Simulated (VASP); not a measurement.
Set up this calculation in VASP 6.6.1, as the native input.

```
Task                   : single point
Functional             : PBE
Potentials or basis    : VASP PAW PBE potentials, release 64 (Pb_d, S, Hf_pv)
Cutoff                 : 400 eV
k mesh                 : 8 × 8 × 1
Occupations            : methfessel-paxton, width 0.1 eV
Spin                   : no spin polarisation
Dipole correction      : yes
Further INCAR settings : ALGO = Normal; EDIFF = 1e-06; NBANDS = 41; NELMDL = -8
```

The structure of HfPb3S2 (an interface model) lies in POSCAR:

```
HfPb3S2
1.0
    3.6519634810      0.0000000000      0.0000000000
   -1.8259817405      3.1626931482      0.0000000000
    0.0000000000      0.0000000000     25.9018883828
Pb S Hf
3 2 1
Direct
    0.0000000000      0.0000000000      0.2702505662
    0.6666666667      0.3333333333      0.3740367535
    0.3333333333      0.6666666667      0.4828043764
    0.3333333333      0.6666666667      0.6030802066
    0.6666666667      0.3333333333      0.7158577342
    1.0000000000      0.0000000000      0.6606412465
```

One way to write it, as run:

INCAR

```
SYSTEM = HfPb3S2
  ALGO = Normal
  DIPOL = 0.5 0.5 0.518
  EDIFF = 1E-6
  ENCUT = 400
  GGA = PE
  GGA_COMPAT = .False.
  IDIPOL = 3
  ISIF = 2
  ISMEAR = 1
  LASPH = .True.
  LCHARG = .True.
  LDIPOL = .True.
  LELF = .True.
  LREAL = .False.
  LVACPOTAV = .True.
  LVHAR = .True.
  LWAVE = .False.
  NBANDS = 41
  NELM = 120
  NELMDL = -8
  PREC = Accurate
  SIGMA = 0.1
```

KPOINTS

```
k-points
0
Gamma
  8 8 1
  0 0 0
```

Potentials or basis: VASP PAW PBE potentials, release 64 (Pb_d, S, Hf_pv).

Command:

```sh
$ cat potpaw_PBE.64/Pb_d/POTCAR potpaw_PBE.64/S/POTCAR potpaw_PBE.64/Hf_pv/POTCAR > POTCAR
$ mpirun -np 1 vasp_std > vasp.out
```

Results of the run:

- Largest force: 0.066 eV/Å
- Band gap on the k mesh: zero (bands 32 and 33 overlap by 1.93 eV)

Caveat: spin-orbit coupling is left out, which moves the levels of the heavy elements.

Wall time 2.6 min on 1 thread of Intel Xeon 8481C, on a shared host, peak memory 0.34 GiB.
